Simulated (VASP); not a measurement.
Runs of VASP 6.6.1 on Se. The structure is that of space group Fd-3m (No. 227), or close to it. The cells are those of the table. This isn't the form of Se at room conditions, which is trigonal, of chains.

| level | cell | k mesh | smearing | gap on the mesh (eV) | pressure (GPa) |
| --- | --- | --- | --- | --- | --- |
| PBE | a = 4.537 Å, angles 60.0°, 2 atoms | 15 × 15 × 15 | fermi-dirac 0.0612256 eV | none | (b) |
| r2SCAN | a = 4.493 Å, angles 60.0°, 2 atoms | 9 × 9 × 9 | fermi-dirac 0.1 eV | none | -1.2 |
| PBE | a = 4.418 Å, angles 60.0°, 2 atoms | 15 × 15 × 15 | fermi-dirac 0.0612256 eV | none | (a) |
| PBE | a = 4.508 Å, angles 60.0°, 2 atoms | 15 × 15 × 15 | fermi-dirac 0.0612256 eV | none | -0.7 |
| PBE | a = 4.478 Å, angles 60.0°, 2 atoms | 15 × 15 × 15 | fermi-dirac 0.0612256 eV | none | 0.0 |

Alike in all rows: task single point; potentials or basis VASP PAW PBE potentials, release 64 (Se); no spin polarisation; cutoff (eV) 520.

Task: Fill in the values left out.

Result: (a) 1.8; (b) -1.4.

Caveats: the PAW data sets were made with another functional, which shifts forces and pressure a little (at least some runs).

A k mesh can miss the band edges, and the runs leave out spin-orbit coupling on Se.

A gap of «none» marks levels without a gap at the run's occupations.

Wall times with 2 atoms in the input: PBE single point (4 runs), 38 s to 1.8 min each; r2SCAN single point, 95 s. They ran on one MPI rank of various AMD EPYC and Intel Xeon processors. Launch command: `mpirun -np 1 vasp_std > vasp.out`. Each time covers all that its run computed. The hosts were shared, so the times are rough.
